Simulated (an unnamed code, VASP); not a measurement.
## In3Sb2As: VASP beside the unnamed code

Contents of INCAR:

```
ALGO = Normal
EDIFF = 1E-6
ENCUT = 500
GGA = PE
GGA_COMPAT = False
ISIF = 2
ISMEAR = -1
LASPH = True
LCHARG = False
LREAL = False
LWAVE = False
NBANDS = 36
NELM = 120
PREC = Accurate
SIGMA = 0.1
```

Contents of KPOINTS:

```
k-points
0
Gamma
  12 12 4
```

POSCAR

```
In3Sb2As
1.0
    4.5896861743      0.0000000000      0.0000000000
   -2.2948430871      3.9747848223      0.0000000000
    0.0000000000      0.0000000000     11.2418231000
In Sb As
3 2 1
Direct
    0.0000000000      0.0000000000      0.0121200000
    0.3333333333      0.6666666667      0.6672690000
    0.6666666667      0.3333333333      0.3211310000
    0.3333333333      0.6666666667      0.9217450000
    0.6666666667      0.3333333333      0.5770960000
    0.0000000000      0.0000000000      0.2506380000
```

Input for the unnamed code:

```yaml
crystal:
  lattice:
    - [4.5896861743, 0.0, 0.0]
    - [-2.2948430871, 3.9747848223, 0.0]
    - [0.0, 0.0, 11.2418231]
  atoms:
    - { symbol: In, position: [0.0, 0.0, 0.01212] }
    - { symbol: In, position: [0.3333333333, 0.6666666667, 0.667269] }
    - { symbol: In, position: [0.6666666667, 0.3333333333, 0.321131] }
    - { symbol: Sb, position: [0.3333333333, 0.6666666667, 0.921745] }
    - { symbol: Sb, position: [0.6666666667, 0.3333333333, 0.577096] }
    - { symbol: As, position: [0.0, 0.0, 0.250638] }
basis:
  ecutwfc: 420
  xc_grid: 2
kpoints:
  mp_grid: { grid: [12, 12, 4] }
hamiltonian:
  xc: pbe
scf:
  occupations: { method: fermi_dirac, width: 0.15 }
output:
  forces: true
  eigenvalues: true
  stress: true
```

Alike in both runs: task single point; functional PBE; k mesh 12 × 12 × 4; no spin polarisation.

|  | VASP | unnamed code |
| --- | --- | --- |
| version | VASP 6.6.1 | unnamed code |
| potentials or method | VASP PAW PBE potentials, release 64 (In_d, Sb, As) | scalar-relativistic, plane waves, PAW |
| plane-wave cutoff (eV) | 500 | 420 |
| occupations | fermi-dirac, width 0.1 eV | fermi-dirac, width 0.15 eV |
| valence electrons in the cell | 54 | 84 |

|  | VASP | unnamed code | unnamed code less VASP |
| --- | --- | --- | --- |
| gap on the k mesh at the Fermi level (eV) | none | none | - |
| pressure (GPa) | 0.0 | 0.0 | +0.03 |
| rms of the force components (eV/Å) | 0.005 | 0.013 | +0.0083 |

Atom by atom the forces differ by 0.009 eV/Å (rms over components). A gap of «none» marks a metal or a gap that the smearing closes. VASP's potentials hold 54 valence electrons a cell and the unnamed code's 84, so a difference there can come from the potentials and not from the codes.

Spin-orbit coupling is off throughout.

Cost of the runs:

|  | VASP | unnamed code |
| --- | --- | --- |
| wall time | not given | 16 s |
| run on | 1 core | 4 threads |
| processor | Intel Xeon | Intel Xeon Platinum 8375C (Ice Lake) |
| launch command | `mpirun -np 1 vasp_std > vasp.out` | `dft run input.yaml --threads 4 --pin off --max-ram 8192MiB --backend cpu --events-out ev --progress --plain --runs-dir out` |

Each time is that of a single run on a shared host, so it is rough. A time includes anything else that the run computed. The unnamed code was a development build. These times show the scale of the cost.
